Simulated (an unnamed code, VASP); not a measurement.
## ZrH: VASP beside the unnamed code

```
Zr H
1.0
     3.25357    0.00000    0.00000
     0.00000    3.25357    0.00000
     0.00000    0.00000    4.96444
Zr H
2 2
Direct
  0.00000 0.50000 0.00000
  0.50000 0.00000 0.50000
  0.00000 0.00000 0.75000
  0.00000 0.00000 0.25000
```

Change from the starting cell: volume scaled by 1.01, crystal datasets.

Alike in both runs: task electric field gradients; functional PBEsol; k mesh 9 × 9 × 6; occupations fermi-dirac, width 0.02 eV; no spin polarisation.

```csv
,VASP,unnamed code
version,VASP 6.6.1,unnamed code
potentials or method,"VASP PAW PBE potentials, release 64 (Zr_sv, H), cutoff 520 eV","all-electron PAW with datasets made for the crystal, scalar-relativistic"
```

|  | VASP | unnamed code | unnamed code less VASP |
| --- | --- | --- | --- |
| pressure (GPa) | -3.6 | -3.7 | -0.02 |
| traceless stress, the component that is largest in VASP (GPa) | 0.95 | 0.96 | +0.002 |
| size of Vzz on the site where it differs most (V/Å²) | 76.1 | 73.1 | -2.98 |

VASP's potentials were made for PBE, not for PBEsol. The unnamed code ran all-electron here, and VASP with PAW potentials.

Time and hardware:

- unnamed code: 16 s of wall time on 1 thread of an Intel Xeon Platinum 8259CL (Skylake/Cascade Lake), started by `dft run input.yaml --threads 1 --pin off --max-ram 4096MiB --backend cpu --events-out ev --progress --plain --runs-dir out`.

Each run was timed once on a host shared with other jobs, which can slow it. A time includes anything else that the run computed. The unnamed code was a development build. These times show the scale of the cost.
